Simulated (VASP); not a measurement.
# Si (C2/m) in VASP: single point with LDA

Aim: the single point of Si with LDA.

All numbers are computed with VASP 6.6.1; they aren't measurements. Logs are shortened: lines on timing, memory, paths and dates and some standing lists are left out, and cuts for length are marked.

### Step 1. The cell of the first run

Symmetry: C2/m, No. 12, monoclinic system. The conventional cell has a = 13.716 Å, b = 3.817 Å, c = 6.290 Å, α = 90.00°, β = 96.73°, γ = 90.00°. Si (site symmetry m) has 4 Si at 2.32 to 2.36 Å within 3.1 Å. Si (site symmetry m) has 4 Si at 2.36 to 2.39 Å within 3.1 Å. Si (site symmetry m) has 4 Si at 2.30 to 2.32 Å within 3.0 Å. Within 3.0 Å of Si (site symmetry m) lie 4 Si at 2.30 to 2.39 Å.

### Step 2. Single point, LDA

File INCAR:

```
PREC = Accurate
ENCUT = 520
EDIFF = 1E-6
ISMEAR = 0
SIGMA = 0.03
LREAL = False
LASPH = True
NELM = 100
ALGO = Normal
ISIF = 2
LWAVE = False
LCHARG = False
GGA = CA
NBANDS = 26
```

File KPOINTS:

```
Automatic mesh
0
Gamma
  10 10 6
```

File POSCAR:

```
Si
1.0
    6.8580348268     -1.9082743617      0.0020072607
    6.8580348268      1.9082743617      0.0020072607
   -0.7389662378      0.0000000000      6.2467842770
Si
8
Direct
    0.0552571803      0.0552571803      0.8732870963
    0.9447428197      0.9447428197      0.1267129037
    0.5589836269      0.5589836269      0.6532317681
    0.4410163731      0.4410163731      0.3467682319
    0.2124920798      0.2124920798      0.0571374069
    0.7875079202      0.7875079202      0.9428625931
    0.7270462873      0.7270462873      0.5856787152
    0.2729537127      0.2729537127      0.4143212848
```

Potentials or basis: VASP PAW LDA potentials, release 64 (Si).

On the command line:

```bash
$ cat potpaw_LDA.64/Si/POTCAR > POTCAR
$ mpirun -np 1 vasp_std > vasp.out
```

OUTCAR:

```text
PREC = Accurate
   ENCUT = 520
   EDIFF = 1E-6
   ISMEAR = 0
   LREAL = False
   LASPH = True
   NELM = 100
   ISIF = 2
   GGA = CA

 ion  position               nearest neighbor table
   1  0.055  0.055  0.873-   5 2.32   2 2.32   3 2.36   3 2.36
   2  0.945  0.945  0.127-   6 2.32   1 2.32   4 2.36   4 2.36
   3  0.559  0.559  0.653-   1 2.36   1 2.36   4 2.37   7 2.39
   4  0.441  0.441  0.347-   2 2.36   2 2.36   3 2.37   8 2.39
   5  0.212  0.212  0.057-   8 2.30   6 2.32   6 2.32   1 2.32
   6  0.788  0.788  0.943-   7 2.30   5 2.32   5 2.32   2 2.32
   7  0.727  0.727  0.586-   6 2.30   8 2.31   8 2.31   3 2.39
   8  0.273  0.273  0.414-   5 2.30   7 2.31   7 2.31   4 2.39

  LATTYP: Found a base centered monoclinic cell.
 ALAT       =    13.7160702411
 B/A-ratio  =     0.2782538042
 C/A-ratio  =     0.4586109937
 COS(beta)  =    -0.1171856816

  Lattice vectors:

 A1 = (   6.8580348268,  -1.9082743617,   0.0020072607)
 A2 = (   6.8580348268,   1.9082743617,   0.0020072607)
 A3 = (  -0.7389662378,   0.0000000000,   6.2467842770)

Analysis of symmetry for initial positions (statically):
=====================================================================
 Subroutine PRICEL returns:
 Original cell was already a primitive cell.

 Routine SETGRP: Setting up the symmetry group for a
 base centered monoclinic supercell.

 Subroutine GETGRP returns: Found  4 space group operations
 (whereof  4 operations were pure point group operations)
 out of a pool of  4 trial point group operations.

The static configuration has the point symmetry C_2h.

Analysis of symmetry for dynamics (positions and initial velocities):
=====================================================================
 Subroutine PRICEL returns:
 Original cell was already a primitive cell.

 Routine SETGRP: Setting up the symmetry group for a
 base centered monoclinic supercell.

 Subroutine GETGRP returns: Found  4 space group operations
 (whereof  4 operations were pure point group operations)
 out of a pool of  4 trial point group operations.

The dynamic configuration has the point symmetry C_2h.

 Subroutine INISYM returns: Found  4 space group operations
 (whereof  4 operations are pure point group operations),
 and found     1 'primitive' translations

----------------------------------------------------------------------------------------

                                     Primitive cell

  volume of cell :     163.5091

  direct lattice vectors                    reciprocal lattice vectors
     6.858034827 -1.908274362  0.002007261     0.072904659 -0.262016831  0.008624290
     6.858034827  1.908274362  0.002007261     0.072904659  0.262016831  0.008624290
    -0.738966238  0.000000000  6.246784277    -0.000046852  0.000000000  0.160076822

  length of vectors
     7.118578282  7.118578282  6.290340603     0.272107124  0.272107124  0.160076829

  position of ions in fractional coordinates (direct lattice)
     0.055257180  0.055257180  0.873287096
     0.944742820  0.944742820  0.126712904
     0.558983627  0.558983627  0.653231768
     0.441016373  0.441016373  0.346768232
     0.212492080  0.212492080  0.057137407
     0.787507920  0.787507920  0.942862593
     0.727046287  0.727046287  0.585678715
     0.272953713  0.272953713  0.414321285

  ion indices of the primitive-cell ions
   primitive index   ion index
                 1           1
                 2           2
                 3           3
                 4           4
                 5           5
                 6           6
                 7           7
                 8           8

----------------------------------------------------------------------------------------

 KPOINTS: Automatic mesh

Automatic generation of k-mesh.
 Grid dimensions read from file:
 generate k-points for:   10   10    6

 Generating k-lattice:

  Cartesian coordinates                     Fractional coordinates (reciprocal lattice)
     0.007290466 -0.026201683  0.000862429     0.100000000  0.000000000 -0.000000000
     0.007290466  0.026201683  0.000862429     0.000000000  0.100000000 -0.000000000
    -0.000007809  0.000000000  0.026679470    -0.000000000 -0.000000000  0.166666667

  Length of vectors
     0.027210712  0.027210712  0.026679472

  Shift w.r.t. Gamma in fractional coordinates (k-lattice)
     0.000000000  0.000000000  0.000000000

 Subroutine IBZKPT returns following result:
 ===========================================

 Found    172 irreducible k-points:

 Following reciprocal coordinates:
            Coordinates               Weight
  0.000000  0.000000  0.000000      1.000000
  0.100000 -0.000000  0.000000      4.000000
  0.200000 -0.000000  0.000000      4.000000
  0.300000 -0.000000 -0.000000      4.000000
  0.400000 -0.000000  0.000000      4.000000
  0.500000  0.000000  0.000000      2.000000
[... 16 lines left out ...]
  0.300000  0.300000 -0.000000      2.000000
  0.400000  0.300000 -0.000000      4.000000
 [... further k-points ...]
   k-points           NKPTS =    172   k-points in BZ     NKDIM =    172   number of bands    NBANDS=     26
   number of dos      NEDOS =    301   number of ions     NIONS =      8
   total plane-waves  NPLWV = 139968
   dimension x,y,z NGX =    54 NGY =   54 NGZ =   48
   dimension x,y,z NGXF=   108 NGYF=  108 NGZF=   96
   ions per type =               8
   NGX,Y,Z   is equivalent  to a cutoff of  12.61, 12.61, 12.69 a.u.
   NGXF,Y,Z  is equivalent  to a cutoff of  25.22, 25.22, 25.37 a.u.
 SYSTEM =  unknown system
   PREC   = accura    normal or accurate (medium, high low for compatibility)
   ISTART =      0    job   : 0-new  1-cont  2-samecut
   ICHARG =      2    charge: 1-file 2-atom 10-const
   ISPIN  =      1    spin polarized calculation?
   LNONCOLLINEAR =      F non collinear calculations
   LSORBIT =      F    spin-orbit coupling
   LASPH  =      T    aspherical Exc in radial PAW
   ENCUT  =  520.0 eV  38.22 Ry    6.18 a.u.  13.24 13.24 11.70*2*pi/ulx,y,z
   NELM   =    100;   NELMIN=  2; NELMDL= -5     # of ELM steps
   EDIFF  = 0.1E-05   stopping-criterion for ELM
   LREAL  =      F    real-space projection
   EDIFFG = 0.1E-04   stopping-criterion for IOM
   NSW    =      0    number of steps for IOM
   IBRION =     -1    ionic relax: 0-MD 1-quasi-New 2-CG
   NFREE  =      0    steps in history (QN), initial steepest desc. (CG)
   ISIF   =      2    stress and relaxation
   ISYM   =      2    0-nonsym 1-usesym 2-fastsym
   POTIM  = 0.5000    time-step for ionic-motion
   TEBEG  =    0.0;   TEEND  =   0.0 temperature during run
   PSTRESS=    0.0 pullay stress
   NELECT =      32.0000    total number of electrons
   NUPDOWN=      -1.0000    fix difference up-down
   EMIN   =  10.00;   EMAX   =-10.00  energy-range for DOS
   EFERMI =   0.00;   METHOD = LEGACY
   ISMEAR =     0;   SIGMA  =   0.03  broadening in eV -4-tet -1-fermi 0-gaus
   EFERMI_NEDOS =   21; number of points for ismear=-14 and -15
   IALGO  =     38    algorithm
   IMIX   =      4    mixing-type and parameters
     AMIX     =   0.40;   BMIX     =  1.00
     AMIX_MAG =   1.60;   BMIX_MAG =  1.00
  volume/ion in A,a.u.               =      20.44       137.93
  Fermi-wavevector in a.u.,A,eV,Ry     =   0.950483  1.796152 12.291735  0.903417
  Thomas-Fermi vector in A             =   2.078863
   LORBIT       =      0    0 simple, 1 ext, 2 COOP (PROOUT), +10 PAW based schemes
   GGA     = CA    functional components
   LHFCALC =     F    Hartree Fock is set to
   AEXX    =    0.0000 exact exchange contribution
   IVDW    =     0    specifies the selected vdW correction
   LEPSILON=     F    determine dielectric tensor
   LRPA    =     F    only Hartree local field effects (RPA)
 non-spin polarized calculation
 Gauss-broadening in eV      SIGMA  =   0.03
  energy-cutoff  :      520.00
  volume of cell :      163.51
 maximum number of plane-waves:      4430
 NGX is ok and might be reduce to    54

 number of electron      32.0000001 magnetization

 Free energy of the ion-electron system (eV)
  ---------------------------------------------------
  ext. energy  EPLUGINS =         0.00000000
  ---------------------------------------------------
  free energy    TOTEN  =       -47.08584101 eV

  energy without entropy =      -47.08584041  energy(sigma->0) =      -47.08584071

 E-fermi :   5.8287     XC(G=0):  -9.4558

 val. band max:        5.7647122755   @ k =   0.0000   0.0000   0.0000
 cond. band min:       5.8926198243   @ k =   0.5000   0.5000   0.5000
 fundamental gap:      0.1279075488
 Fermi energy:         5.8286660465

 k-point     1 :       0.0000    0.0000    0.0000
  band No.  band energies     occupation
      1      -6.5686      2.00000
      2      -4.2692      2.00000
      3      -4.0742      2.00000
      4      -3.4900      2.00000
      5      -1.6101      2.00000
      6      -1.0791      2.00000
[... 18 lines left out ...]
     25       9.2883      0.00000
     26       9.3512      0.00000

 k-point     2 :       0.1000   -0.0000    0.0000
  band No.  band energies     occupation
      1      -6.4734      2.00000
      2      -4.2936      2.00000
      3      -3.8798      2.00000
      4      -3.4072      2.00000
      5      -1.6858      2.00000
      6      -1.0461      2.00000
[... 18 lines left out ...]
     25       9.3936      0.00000
     26       9.7868      0.00000

 k-point     3 :       0.2000   -0.0000    0.0000
  band No.  band energies     occupation
      1      -6.1899      2.00000
      2      -4.2074      2.00000
      3      -3.4766      2.00000
      4      -3.1662      2.00000
      5      -1.9467      2.00000
      6      -1.0336      2.00000
[... 572 lines left out ...]
 k-point    23 :       0.3000    0.3000   -0.0000
  band No.  band energies     occupation
      1      -6.3597      2.00000
      2      -5.2366      2.00000
      3      -3.4761      2.00000
      4      -2.9769      2.00000
      5      -2.2319      2.00000
      6      -0.8654      2.00000
[... 18 lines left out ...]
     25       9.2076      0.00000
     26       9.8965      0.00000

 k-point    24 :       0.4000    0.3000   -0.0000
  band No.  band energies     occupation
      1      -6.2027      2.00000
      2      -5.2931      2.00000
      3      -3.3486      2.00000
      4      -2.7595      2.00000
      5      -2.3524      2.00000
      6      -0.8928      2.00000
[... 18 lines left out ...]
     25       9.3023      0.00000
     26       9.4028      0.00000

 [... further k-points ...]

------------------------ aborting loop because EDIFF is reached ----------------------------------------

  FORCE on cell =-STRESS in cart. coord.  units (eV):
  Direction    XX          YY          ZZ          XY          YZ          ZX
  --------------------------------------------------------------------------------------
  -------------------------------------------------------------------------------------
  Total        0.0744980      0.0700671      0.0752243      0.0000000      0.0000000     -0.0041732
  in kB        0.7299841      0.6865670      0.7371009      0.0000000      0.0000000     -0.0408924
  external PRESSURE =       0.7178840 kB  Pullay stress =       0.0000000 kB

 VOLUME and BASIS-vectors are now :
 -----------------------------------------------------------------------------
  energy-cutoff  :      520.00
  volume of cell :      163.51
      direct lattice vectors                 reciprocal lattice vectors
     6.858034827 -1.908274362  0.002007261     0.072904659 -0.262016831  0.008624290
     6.858034827  1.908274362  0.002007261     0.072904659  0.262016831  0.008624290
    -0.738966238  0.000000000  6.246784277    -0.000046852  0.000000000  0.160076822

 POSITION                                       TOTAL-FORCE (eV/Angst)
 -----------------------------------------------------------------------------------
      0.11258      0.00000      5.45546        -0.005273      0.000000      0.001312
     12.86452      0.00000      0.79534         0.005273      0.000000     -0.001312
      7.18434      0.00000      4.08284        -0.002202      0.000000     -0.001452
      5.79276      0.00000      2.16796         0.002202      0.000000      0.001452
      2.87233      0.00000      0.35778        -0.003073      0.000000     -0.000669
     10.10477      0.00000      5.89302         0.003073      0.000000      0.000669
      9.53942      0.00000      3.66153         0.001944      0.000000     -0.000879
      3.43768      0.00000      2.58927        -0.001944      0.000000      0.000879
 -----------------------------------------------------------------------------------
    total drift:                                0.000000     -0.000000     -0.000000

  FREE ENERGIE OF THE ION-ELECTRON SYSTEM (eV)
  ---------------------------------------------------
  free  energy   TOTEN  =       -47.0858410124 eV

  energy  without entropy=      -47.0858404130  energy(sigma->0) =      -47.08584071
```

Run time: 29 min. Hardware: 1 thread of Intel Xeon 8259CL, shared host; peak memory 0.62 GiB.

Results:

```yaml
Free_energy: -47.0858 eV
Pressure: 0.1 GPa
Largest_force: 0.005 eV/Å
Band_gap_on_the_k_mesh: 0.13 eV (least direct gap 0.41 eV)
```

Forces on the atoms (eV/Å):
```
Si  -0.005  0.000  0.001
Si   0.005  0.000 -0.001
Si  -0.002  0.000 -0.001
Si   0.002  0.000  0.001
Si  -0.003  0.000 -0.001
Si   0.003  0.000  0.001
Si   0.002  0.000 -0.001
Si  -0.002  0.000  0.001
```

Levels at points of the mesh, in eV from the valence-band top:
```tsv
k point	band 14	band 15	band 16	band 17	band 18	band 19
(0.00, 0.00, 0.00)	-0.78	-0.38	0.00	0.41	1.39	1.60
(0.50, 0.00, 0.00)	-2.88	-2.27	-1.96	0.67	1.42	1.74
(0.50, 0.50, 0.00)	-1.17	-0.79	-0.43	0.23	1.08	2.08
(0.00, 0.00, 0.50)	-1.36	-1.08	-0.98	0.80	1.19	1.70
(0.50, 0.00, 0.50)	-2.01	-1.80	-1.49	0.89	1.29	1.46
(0.50, 0.50, 0.50)	-1.57	-1.18	-0.80	0.13	1.18	1.24
```

A k mesh can miss the band edges.
